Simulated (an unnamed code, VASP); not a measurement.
Ge3N4 in VASP and in the unnamed code

```xyz
14
Lattice="8.0439 0.0000 0.0000 -4.0220 6.9662 0.0000 0.0000 0.0000 2.9877" Properties=species:S:1:pos:R:3 pbc="T T T"
Ge    5.7176    1.6520    2.2407
Ge    1.4281    5.7776    0.7469
Ge    0.2675    2.8406    0.7469
Ge    3.7544    4.1256    2.2407
Ge    2.5938    1.1886    2.2407
Ge   -1.6957    5.3142    0.7469
N     4.0220    2.3221    2.2407
N     0.0000    4.6442    0.7469
N     1.4613    6.7992    2.2407
N     2.8863    4.6652    0.7469
N     6.6190    2.1341    0.7469
N    -2.5970    4.8322    2.2407
N     2.5606    0.1670    0.7469
N     1.1357    2.3011    2.2407
```

Change from the starting cell: uniaxial_z strain -3.0%.

Alike in both runs: task single point; functional PBE; k mesh 6 × 6 × 8; occupations fermi-dirac, width 0.02 eV; no spin polarisation.

|  | VASP | unnamed code |
| --- | --- | --- |
| version | VASP 6.6.1 | unnamed code |
| potentials or method | VASP PAW PBE potentials, release 64 (Ge_d, N) | plane waves, PAW |
| plane-wave cutoff (eV) | 600 | 420 |
| valence electrons in the cell | 124 | 124 |

VASP gave:

* gap on the k mesh at the Fermi level (eV): 2.39
* pressure (GPa): 12.5
* traceless stress, the component that is largest in VASP (GPa): 7.38
* rms of the force components (eV/Å): 0.027

**Question.** Which values does the unnamed code return?

**Answer.** gap on the k mesh at the Fermi level (eV): 2.38; pressure (GPa): 13.3; traceless stress, the component that is largest in VASP (GPa): 7.43; rms of the force components (eV/Å): 0.031.

Atom by atom the forces differ by 0.006 eV/Å (rms over components).

Time and hardware:

- unnamed code: 8.9 s of wall time on 1 NVIDIA H100 GPU, with 2 threads of an AMD EPYC 7R13 (Zen 3).

Each time is that of a single run on a shared host, so it is rough. A run may also have computed things that aren't shown. The unnamed code was a development build.
